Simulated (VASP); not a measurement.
Wanted: the native input for a VASP 6.6.1 run.

* Task: single point
* Functional: PBE-based global hybrid with 20 % exact exchange
* Potentials or basis: VASP PAW PBE potentials, release 64 (Ga_d, N)
* Cutoff: 520 eV
* k mesh: 4 × 4 × 4
* Occupations: fermi-dirac, width 0.02 eV
* Spin: no spin polarisation
* Dipole correction: no
* Grid for exact exchange (PRECFOCK): Normal
* Share of exact exchange: 0.2
* Further INCAR settings: ALGO = Normal; EDIFF = 1e-06; NBANDS = 16

The system is GaN.

```
Ga N
1.0
     2.69555    0.00000    0.00000
     0.00000    2.69555    0.00000
     0.00000    0.00000    2.69555
Ga N
1 1
Direct
  0.00000 0.00000 0.00000
  0.50000 0.50000 0.50000
```

One way to write it, as run:

POSCAR

```
GaN
1.0
    2.6955546006      0.0000000000      0.0000000000
    0.0000000000      2.6955546006      0.0000000000
    0.0000000000      0.0000000000      2.6955546006
Ga N
1 1
Direct
    0.0000000000      0.0000000000      0.0000000000
    0.5000000000      0.5000000000      0.5000000000
```

INCAR.step1

```
SYSTEM = GaN
  PREC = Accurate
  ENCUT = 520
  EDIFF = 1E-5
  ISMEAR = -1
  SIGMA = 0.02
  LREAL = .FALSE.
  LASPH = .TRUE.
  NELM = 120
  ALGO = Normal
  ISIF = 2
  LWAVE = .TRUE.
  LCHARG = .FALSE.
  NBANDS = 16
  GGA = PE
  GGA_COMPAT = .FALSE.
```

INCAR.step2

```
SYSTEM = GaN
  PREC = Accurate
  ENCUT = 520
  EDIFF = 1E-6
  ISMEAR = -1
  SIGMA = 0.02
  LREAL = .FALSE.
  LASPH = .TRUE.
  NELM = 120
  ALGO = Normal
  ISIF = 2
  LWAVE = .FALSE.
  LCHARG = .FALSE.
  GGA = PE
  LHFCALC = .TRUE.
  AEXX = 0.2
  PRECFOCK = Normal
  NBANDS = 16
  ISTART = 1
  GGA_COMPAT = .FALSE.
```

KPOINTS

```
Automatic mesh
0
G
  4 4 4
  0 0 0
```

Potentials or basis: VASP PAW PBE potentials, release 64 (Ga_d, N).

The run is started by

```sh
$ cat potpaw_PBE.64/Ga_d/POTCAR potpaw_PBE.64/N/POTCAR > POTCAR
$ cp INCAR.step1 INCAR
$ mpirun -np 1 vasp_std > vasp.out
$ cp INCAR.step2 INCAR
$ mpirun -np 1 vasp_std > vasp.out
```

Results of the run:

```yaml
Pressure: 1.4 GPa
Band_gap_on_the_k_mesh: zero (bands 9 and 10 overlap by 1.78 eV)
```

Caveat: the k points lie up to 0.58 Å⁻¹ apart, too coarse for converged energies and pressures of a metal; the structure was generated, so it needn't be the stable form of GaN; the PAW data sets were made with another functional, which shifts forces and pressure a little.

Run time: 4.8 min on 1 thread of Intel Xeon 8259CL (shared host), peak memory 0.13 GiB.
